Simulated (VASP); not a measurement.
# Li3Au (Pm-3m) in VASP: notebook

Li3Au is run at these levels: LDA; tasks: relaxation of cell and atoms, single point.

Everything below comes from runs of VASP 6.6.1. Logs are shortened: lines on timing, memory, paths and dates and some standing lists are left out, and cuts for length are marked.

## Step 1: The cell of the first run

It takes space group Pm-3m (No. 221, cubic). Conventional cell: a = 3.970 Å, b = 3.970 Å, c = 3.970 Å, α = 90.00°, β = 90.00°, γ = 90.00°. Au (site symmetry m-3m) has 12 Li at 2.81 Å within 3.7 Å. Within 3.7 Å of Li (site symmetry 4/mmm) lie 4 Au at 2.81 Å and 8 Li at 2.81 Å.

## Step 2: Relaxation of cell and atoms, LDA

INCAR

```
ALGO     = Normal         # electronic algorithm
EDIFF    = 1E-7           # SCF threshold, eV
EDIFFG   = -0.03          # ionic threshold
ENCUT    = 750            # plane-wave cutoff, eV
GGA      = CA             # functional
GGA_COMPAT= False        
IBRION   = 2              # ionic algorithm
ISIF     = 3              # what is computed and relaxed
ISMEAR   = -1             # smearing method
LASPH    = True           # aspherical terms in the spheres
LCHARG   = False          # write CHGCAR
LREAL    = False          # projectors in reciprocal space
LWAVE    = False          # write WAVECAR
NELM     = 120            # most SCF steps
NELMIN   = 4            
NSW      = 60             # ionic steps
PREC     = Accurate       # precision mode
SIGMA    = 0.05           # smearing width, eV
```

KPOINTS

```
k-points
0
Gamma
  5 5 5
```

POSCAR

```
Li3Au
1.0
    3.9700000000      0.0000000000      0.0000000000
    0.0000000000      3.9700000000      0.0000000000
    0.0000000000      0.0000000000      3.9700000000
Au Li
1 3
Direct
    0.0000000000      0.0000000000      0.0000000000
    0.0000000000      0.5000000000      0.5000000000
    0.5000000000      0.0000000000      0.5000000000
    0.5000000000      0.5000000000      0.0000000000
```

Potentials or basis: VASP PAW LDA potentials, release 64 (Au, Li_sv).

Command:

```sh
$ cat potpaw_LDA.64/Au/POTCAR potpaw_LDA.64/Li_sv/POTCAR > POTCAR
$ mpirun -np 1 vasp_std > vasp.out
```

OUTCAR:

```text
EDIFF = 1E-7
   EDIFFG = -0.03
   ENCUT = 750
   GGA = CA
   IBRION = 2
   ISIF = 3
   ISMEAR = -1
   LASPH = True
   LREAL = False
   NELM = 120
   NELMIN = 4
   NSW = 60
   PREC = Accurate

 ion  position               nearest neighbor table
   1  0.000  0.000  0.000-   2 2.81   3 2.81   4 2.81   2 2.81   3 2.81   2 2.81   4 2.81   2 2.81
                             3 2.81   4 2.81   3 2.81   4 2.81
   2  0.000  0.500  0.500-   1 2.81   1 2.81   1 2.81   1 2.81
   3  0.500  0.000  0.500-   1 2.81   1 2.81   1 2.81   1 2.81
   4  0.500  0.500  0.000-   1 2.81   1 2.81   1 2.81   1 2.81

  LATTYP: Found a simple cubic cell.
 ALAT       =     3.9700000000

  Lattice vectors:

 A1 = (   3.9700000000,   0.0000000000,   0.0000000000)
 A2 = (   0.0000000000,   3.9700000000,   0.0000000000)
 A3 = (   0.0000000000,   0.0000000000,   3.9700000000)

Analysis of symmetry for initial positions (statically):
=====================================================================
 Subroutine PRICEL returns:
 Original cell was already a primitive cell.

 Routine SETGRP: Setting up the symmetry group for a
 simple cubic supercell.

 Subroutine GETGRP returns: Found 48 space group operations
 (whereof 48 operations were pure point group operations)
 out of a pool of 48 trial point group operations.

The static configuration has the point symmetry O_h .

Analysis of symmetry for dynamics (positions and initial velocities):
=====================================================================
 Subroutine PRICEL returns:
 Original cell was already a primitive cell.

 Routine SETGRP: Setting up the symmetry group for a
 simple cubic supercell.

 Subroutine GETGRP returns: Found 48 space group operations
 (whereof 48 operations were pure point group operations)
 out of a pool of 48 trial point group operations.

The dynamic configuration has the point symmetry O_h .

 Subroutine INISYM returns: Found 48 space group operations
 (whereof 48 operations are pure point group operations),
 and found     1 'primitive' translations

----------------------------------------------------------------------------------------

                                     Primitive cell

  volume of cell :      62.5708

  direct lattice vectors                    reciprocal lattice vectors
     3.970000000  0.000000000  0.000000000     0.251889169  0.000000000  0.000000000
     0.000000000  3.970000000  0.000000000     0.000000000  0.251889169  0.000000000
     0.000000000  0.000000000  3.970000000     0.000000000  0.000000000  0.251889169
[... 68 lines left out ...]
   LNONCOLLINEAR =      F non collinear calculations
   LSORBIT =      F    spin-orbit coupling
   LASPH  =      T    aspherical Exc in radial PAW
   ENCUT  =  750.0 eV  55.12 Ry    7.42 a.u.   8.86  8.86  8.86*2*pi/ulx,y,z
   NELM   =    120;   NELMIN=  4; NELMDL= -5     # of ELM steps
   EDIFF  = 0.1E-06   stopping-criterion for ELM
   LREAL  =      F    real-space projection
   EDIFFG = -.3E-01   stopping-criterion for IOM
   NSW    =     60    number of steps for IOM
   IBRION =      2    ionic relax: 0-MD 1-quasi-New 2-CG
   NFREE  =      1    steps in history (QN), initial steepest desc. (CG)
   ISIF   =      3    stress and relaxation
   ISYM   =      2    0-nonsym 1-usesym 2-fastsym
   POTIM  = 0.5000    time-step for ionic-motion
   TEBEG  =    0.0;   TEEND  =   0.0 temperature during run
   PSTRESS=    0.0 pullay stress
   NELECT =      20.0000    total number of electrons
   NUPDOWN=      -1.0000    fix difference up-down
   EMIN   =  10.00;   EMAX   =-10.00  energy-range for DOS
   EFERMI =   0.00;   METHOD = LEGACY
   ISMEAR =    -1;   SIGMA  =   0.05  broadening in eV -4-tet -1-fermi 0-gaus
   EFERMI_NEDOS =   21; number of points for ismear=-14 and -15
   IALGO  =     38    algorithm
   IMIX   =      4    mixing-type and parameters
     AMIX     =   0.40;   BMIX     =  1.00
     AMIX_MAG =   1.60;   BMIX_MAG =  1.00
  volume/ion in A,a.u.               =      15.64       105.56
  Fermi-wavevector in a.u.,A,eV,Ry     =   1.119337  2.115241 17.046958  1.252916
  Thomas-Fermi vector in A             =   2.255976
   LORBIT       =      0    0 simple, 1 ext, 2 COOP (PROOUT), +10 PAW based schemes
   GGA     = CA    functional components
   LHFCALC =     F    Hartree Fock is set to
   AEXX    =    0.0000 exact exchange contribution
   IVDW    =     0    specifies the selected vdW correction
   LEPSILON=     F    determine dielectric tensor
   LRPA    =     F    only Hartree local field effects (RPA)
 conjugate gradient relaxation of ions
 non-spin polarized calculation
  energy-cutoff  :      750.00
  volume of cell :       62.57
 maximum number of plane-waves:      2945
 NGX is ok and might be reduce to    36

--------------------------------------- Ionic step        1  -------------------------------------------

 number of electron      19.9999990 magnetization

 Free energy of the ion-electron system (eV)
  ---------------------------------------------------
  ext. energy  EPLUGINS =         0.00000000
  ---------------------------------------------------
  free energy    TOTEN  =       -11.97759867 eV

  energy without entropy =      -11.96517846  energy(sigma->0) =      -11.97138856

------------------------ aborting loop because EDIFF is reached ----------------------------------------

  FORCE on cell =-STRESS in cart. coord.  units (eV):
  Direction    XX          YY          ZZ          XY          YZ          ZX
  --------------------------------------------------------------------------------------
  -------------------------------------------------------------------------------------
  Total       -1.1254103     -1.1254103     -1.1254103     -0.0000000      0.0000000     -0.0000000
  in kB      -28.8170791    -28.8170791    -28.8170791     -0.0000000      0.0000000     -0.0000000
  external PRESSURE =     -28.8170791 kB  Pullay stress =       0.0000000 kB
[... 63 lines left out ...]
--------------------------------------- Ionic step        3  -------------------------------------------

 number of electron      20.0000010 magnetization

 Free energy of the ion-electron system (eV)
  ---------------------------------------------------
  ext. energy  EPLUGINS =         0.00000000
  ---------------------------------------------------
  free energy    TOTEN  =       -12.02405643 eV

  energy without entropy =      -12.00973036  energy(sigma->0) =      -12.01689339

 E-fermi :   3.8285     XC(G=0):  -9.6447

 val. band max:        3.7183501841   @ k =   0.4000   0.4000   0.2000
 cond. band min:       3.9084296343   @ k =   0.4000   0.4000   0.4000
 fundamental gap:      0.1900794502
 Fermi energy:         3.8284638364

 k-point     1 :       0.0000    0.0000    0.0000
  band No.  band energies     occupation
      1     -40.9503      2.00000
      2     -40.8787      2.00000
      3     -40.8787      2.00000
      4      -2.1789      2.00000
      5      -0.6340      2.00000
      6      -0.6340      2.00000
      7       0.0160      2.00000
      8       0.0160      2.00000
      9       0.0160      2.00000
     10       5.6582      0.00000
     11       5.6582      0.00000
     12       5.6582      0.00000
     13       8.3779      0.00000
     14      12.9858      0.00000
[... 182 lines left out ...]
  FREE ENERGIE OF THE ION-ELECTRON SYSTEM (eV)
  ---------------------------------------------------
  free  energy   TOTEN  =       -12.0240564309 eV

  energy  without entropy=      -12.0097303550  energy(sigma->0) =      -12.01689339

 reached required accuracy - stopping structural energy minimisation
```

Run time: 29 s. Hardware: 1 thread of Intel Xeon (Emerald Rapids), shared host; peak memory 0.18 GiB.

What came out:

- Free energy: -12.0241 eV
- Relaxed volume: 14.48 Å³/atom
- Relaxed cell: a = 3.869 Å, b = 3.869 Å, c = 3.869 Å, α = 90.00°, β = 90.00°, γ = 90.00°
- Space group after relaxing (to 0.1 Å): Pm-3m (No. 221)
- Energy gained by relaxing: 11.6 meV/atom
- Ionic steps: 3
- Pressure after relaxing: -0.1 GPa
- Band gap on the k mesh: zero (bands 10 and 11 overlap by 2.10 eV)

Step by step:
| step | energy change (eV) | largest force (eV/Å) | pressure (GPa) | volume (Å³) |
| --- | --- | --- | --- | --- |
| 1 | 0.0000 | 0.0000 | -2.88 | 62.57 |
| 2 | -0.0350 | 0.0000 | -1.54 | 60.06 |
| 3 | -0.0465 | 0.0000 | -0.12 | 57.91 |

Final structure:
```cif
data_structure
_symmetry_space_group_name_H-M 'P 1'
_symmetry_Int_Tables_number 1
_cell_length_a 3.8689
_cell_length_b 3.8689
_cell_length_c 3.8689
_cell_angle_alpha 90.000
_cell_angle_beta 90.000
_cell_angle_gamma 90.000
_cell_volume 57.91
loop_
_atom_site_label
_atom_site_type_symbol
_atom_site_fract_x
_atom_site_fract_y
_atom_site_fract_z
_atom_site_occupancy
Au1 Au 0.00000 0.00000 0.00000 1
Li1 Li 0.00000 0.50000 0.50000 1
Li2 Li 0.50000 0.00000 0.50000 1
Li3 Li 0.50000 0.50000 0.00000 1
```

Levels at points of the mesh, in eV from the Fermi level:
| k point | band 7 | band 8 | band 9 | band 10 | band 11 | band 12 |
| --- | --- | --- | --- | --- | --- | --- |
| (0.00, 0.00, 0.00) | -3.81 | -3.81 | -3.81 | 1.83 | 1.83 | 1.83 |

Caveat: spin-orbit coupling is left out, which moves the levels of the heavy elements.

## Step 3: Single point, LDA

This run uses another cell than the first one, of 14.45 Å³/atom.

INCAR

```
SYSTEM = Li3Au
  PREC = Accurate
  ENCUT = 750
  EDIFF = 1E-6
  ISMEAR = -1
  SIGMA = 0.05
  LREAL = .FALSE.
  LASPH = .TRUE.
  NELM = 120
  ALGO = Normal
  ISIF = 2
  LWAVE = .FALSE.
  LCHARG = .TRUE.
  GGA = CA
  LELF = .TRUE.
  LVHAR = .TRUE.
  NBANDS = 18
  GGA_COMPAT = .FALSE.
```

KPOINTS

```
Automatic mesh
0
G
  5 5 5
  0 0 0
```

POSCAR

```
Li3Au
1.0
    3.8660147535      0.0000000000      0.0000000000
    0.0000000000      3.8660147535      0.0000000000
    0.0000000000      0.0000000000      3.8660147535
Au Li
1 3
Direct
    0.0000000000      0.0000000000      0.0000000000
    0.0000000000      0.5000000000      0.5000000000
    0.5000000000      0.0000000000      0.5000000000
    0.5000000000      0.5000000000      0.0000000000
```

Potentials or basis: VASP PAW LDA potentials, release 64 (Au, Li_sv).

Command:

```sh
$ cat potpaw_LDA.64/Au/POTCAR potpaw_LDA.64/Li_sv/POTCAR > POTCAR
$ mpirun -np 1 vasp_std > vasp.out
```

It took 12 s on 1 thread of Intel Xeon (Emerald Rapids), shared host; peak memory 0.17 GiB.

It converged, with:

- Free energy: -12.0203 eV
- Pressure: -0.1 GPa
- Band gap on the k mesh: zero (bands 10 and 11 overlap by 2.10 eV)

Levels at points of the mesh, in eV from the Fermi level:
| k point | band 7 | band 8 | band 9 | band 10 | band 11 | band 12 |
| --- | --- | --- | --- | --- | --- | --- |
| (0.00, 0.00, 0.00) | -3.82 | -3.82 | -3.82 | 1.83 | 1.83 | 1.83 |

Caveat: spin-orbit coupling is left out, which moves the levels of the heavy elements.

## Step 4: Relaxation of cell and atoms, LDA, target pressure 20 GPa, at which the enthalpy is minimised

INCAR

```
SYSTEM = Li3Au
ALGO = Normal
EDIFF = 1E-7
EDIFFG = -0.03
ENCUT = 750
GGA_COMPAT = .False.
IBRION = 2
ISIF = 3
ISMEAR = -1
LASPH = .True.
LCHARG = .False.
LREAL = .False.
LWAVE = .False.
NELM = 120
NELMIN = 4
NSW = 60
PREC = Accurate
PSTRESS = 200.0
SIGMA = 0.05
```

KPOINTS

```
k-points
0
Gamma
  5 5 5
  0 0 0
```

POSCAR

```
Li3Au
1.0
    3.9700000000      0.0000000000      0.0000000000
    0.0000000000      3.9700000000      0.0000000000
    0.0000000000      0.0000000000      3.9700000000
Au Li
1 3
Direct
    0.0000000000      0.0000000000      0.0000000000
    0.0000000000      0.5000000000      0.5000000000
    0.5000000000      0.0000000000      0.5000000000
    0.5000000000      0.5000000000      0.0000000000
```

Command:

```sh
$ cat potpaw_LDA.64/Au/POTCAR potpaw_LDA.64/Li_sv/POTCAR > POTCAR
$ mpirun -np 1 vasp_std > vasp.out
```

Wall time 25 s (1 thread of Intel Xeon (Emerald Rapids), shared host); peak memory 0.18 GiB.

Results (log left out):

- Free energy: -11.3384 eV
- Relaxed volume: 10.98 Å³/atom
- Relaxed cell: a = 3.529 Å, b = 3.529 Å, c = 3.529 Å, α = 90.00°, β = 90.00°, γ = 90.00°
- Space group after relaxing (to 0.1 Å): Pm-3m (No. 221)
- Energy change on relaxing (the run minimises the enthalpy): +159.8 meV/atom
- Ionic steps: 3
- Pressure after relaxing: 19.9 GPa
- Band gap on the k mesh: zero (bands 10 and 11 overlap by 2.03 eV)

Step by step:
```tsv
step	energy change (eV)	largest force (eV/Å)	pressure (GPa)	volume (Å³)
1	0.0000	0.0000	-2.88	62.57
2	0.5783	0.0000	18.63	44.44
3	0.6392	0.0000	19.88	43.94
```

Final structure:
```
Au Li
1.0
     3.52861    0.00000    0.00000
     0.00000    3.52861    0.00000
     0.00000    0.00000    3.52861
Au Li
1 3
Direct
  0.00000 0.00000 0.00000
  0.00000 0.50000 0.50000
  0.50000 0.00000 0.50000
  0.50000 0.50000 0.00000
```

Levels at points of the mesh, in eV from the Fermi level:
| k point | band 8 | band 9 | band 10 | band 11 | band 12 | band 13 |
| --- | --- | --- | --- | --- | --- | --- |
| (0.00, 0.00, 0.00) | -4.29 | -4.29 | 1.94 | 1.94 | 1.94 | 5.99 |

Caveat: the cell is relaxed towards a set pressure, so the run minimises the enthalpy, not the energy; the volume moved by over 15 % at a fixed basis, so the end points are rough; spin-orbit coupling is left out, which moves the levels of the heavy elements.

[end of part 1 of 2]

The gap in the log of VASP goes by the Fermi energy; the results here count the filled bands.